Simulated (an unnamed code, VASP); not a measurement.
## Two plane-wave programs on Au

```
Au
1.0
     0.00000    2.04186    2.04186
     2.04186    0.00000    2.04186
     2.04186    2.04186    0.00000
Au
1
Cartesian
  0.0000 0.0000 0.0000
```

Alike in both runs: task single point; functional PBEsol; k mesh 18 × 18 × 18; occupations gaussian, width 0.1 eV; non-collinear spin, spin-orbit coupling.

|  | VASP | unnamed code |
| --- | --- | --- |
| version | VASP 6.6.1 | unnamed code |
| potentials or method | VASP PAW PBE potentials, release 64 (Au) | plane waves, PAW |
| plane-wave cutoff (eV) | 500 | 420 |
| valence electrons in the cell | 11 | 19 |

|  | VASP | unnamed code | unnamed code less VASP |
| --- | --- | --- | --- |
| pressure (GPa) | -1.4 | -1.4 | -0.02 |

VASP's potentials were made for PBE, not for PBEsol. With one functional, cell and mesh, what is left measures potentials, basis and numerics. VASP's potentials hold 11 valence electrons a cell and the unnamed code's 19, so a difference there can come from the potentials and not from the codes.

Cost of the runs:

- unnamed code: 87 s of wall time on 1 thread of an Arm Neoverse N1, started by `dft run input.yaml --threads 1 --pin off --max-ram 3072MiB --backend cpu --events-out ev --progress --plain --runs-dir out`.

Each run was timed once on a shared host, so it is rough. A run may also have computed things that aren't shown. The unnamed code was a development build. These times show the scale of the cost.
